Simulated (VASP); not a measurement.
Write the native input for VASP 6.6.1 that does the following.

```yaml
Task: single point
Functional: PBE
Dispersion: D3(BJ)
Potentials_or_basis: VASP PAW PBE potentials, release 64 (Na_pv, Mg, F)
Cutoff: 520 eV
k_mesh: 2 × 2 × 2
Occupations: fermi-dirac, width 0.05 eV
Spin: no spin polarisation
Dipole_correction: no
Further_INCAR_settings: LREAL = Auto; ALGO = Normal; EDIFF = 1e-06; NBANDS = 142
```

The structure of Na7Mg8F24 (a cell with a defect) lies in POSCAR:

```
Na7Mg8F24
1.0
    7.7233000000     -0.1609290000      0.0582090000
   -0.1609290000      7.8661900000      0.0542650000
    0.0582090000      0.0542650000      7.7815350000
Na Mg F
7 8 24
Direct
    0.0089192099     -0.0711862811      0.0147456440
   -0.0015731556     -0.0548707359      0.5449270783
   -0.0354239189      0.4809346254      0.4842186116
    0.5153321976     -0.0136888576     -0.0200672677
    0.5527787737     -0.0560619211      0.4690289898
    0.4902757457      0.4725291454      0.0257172582
    0.4995980935      0.5223616705      0.5105256146
    0.2520483304      0.2121675651      0.2250346809
    0.2556321350      0.2352472662      0.7341551784
    0.2518589790      0.7075392582      0.2504961968
    0.2451084532      0.7376131528      0.7397005738
    0.7684348727      0.2191983313      0.2065370620
    0.7613315563      0.2285102308      0.7521502562
    0.7564365193      0.7161137829      0.2311894340
    0.7350772025      0.7111800929      0.7632452599
    0.2908456178      0.2198420113     -0.0242059644
    0.2123807806     -0.0509955909      0.2012205565
    0.0285382018      0.2873577123      0.1655258704
    0.1845459889      0.1575506666      0.5007891471
    0.2464289073     -0.0353306910      0.7845846404
    0.0041943726      0.2402162795      0.8050880081
    0.3078699244      0.7294035732     -0.0273084790
    0.3249695438      0.4772572814      0.2451040163
    0.0020434581      0.6700868458      0.1916227055
    0.1696866045      0.7155652621      0.5018923083
    0.2987995698      0.4660119247      0.6919224856
   -0.0120650983      0.7385815553      0.7875339723
    0.6878219960      0.2661740609     -0.0089418561
    0.7648533952     -0.0317029534      0.1615875286
    0.4961585977      0.1708134243      0.2818659704
    0.8326561546      0.1629938777      0.4359663042
    0.7463771751     -0.0292028732      0.7800438891
    0.5086112601      0.2348365438      0.6980821704
    0.6686983091      0.6927340471     -0.0030348091
    0.7107145464      0.4556675774      0.2691760965
    0.4975397850      0.7464649365      0.3157387054
    0.8045780197      0.7637020690      0.4690750636
    0.7465113032      0.4860698147      0.6526822465
    0.4988842502      0.7376085569      0.6729178907
```

The input as run:

INCAR

```
ALGO = Normal ; EDIFF = 1E-6
ENCUT = 520 ; GGA = PE
GGA_COMPAT = False ; ISIF = 2
ISMEAR = -1 ; IVDW = 12
LASPH = True ; LCHARG = True
LELF = True ; LREAL = Auto
LVHAR = True ; LWAVE = False
NBANDS = 142 ; NELM = 120
PREC = Accurate ; SIGMA = 0.05
```

KPOINTS

```
k-points
0
Gamma
  2 2 2
```

Potentials or basis: VASP PAW PBE potentials, release 64 (Na_pv, Mg, F).

Run with:

```console
$ cat potpaw_PBE.64/Na_pv/POTCAR potpaw_PBE.64/Mg/POTCAR potpaw_PBE.64/F/POTCAR > POTCAR
$ mpirun -np 1 vasp_std > vasp.out
```

Results of the run:

```json
{
 "Pressure": "0.6 GPa",
 "Largest force": "1.943 eV/Å",
 "Band gap on the k mesh": "zero (an odd number of electrons rules out a gap without spin polarisation)",
 "Dispersion energy per atom": "-0.142 eV"
}
```

Caveat: the k points lie up to 0.41 Å⁻¹ apart, too coarse for converged energies and pressures of a metal; an odd number of electrons without spin polarisation forces a metal; a magnetic or distorted state may lie lower.

Run time: 24 min on 1 thread of Intel Xeon 8259CL, with other jobs on the host, peak memory 0.7 GiB.
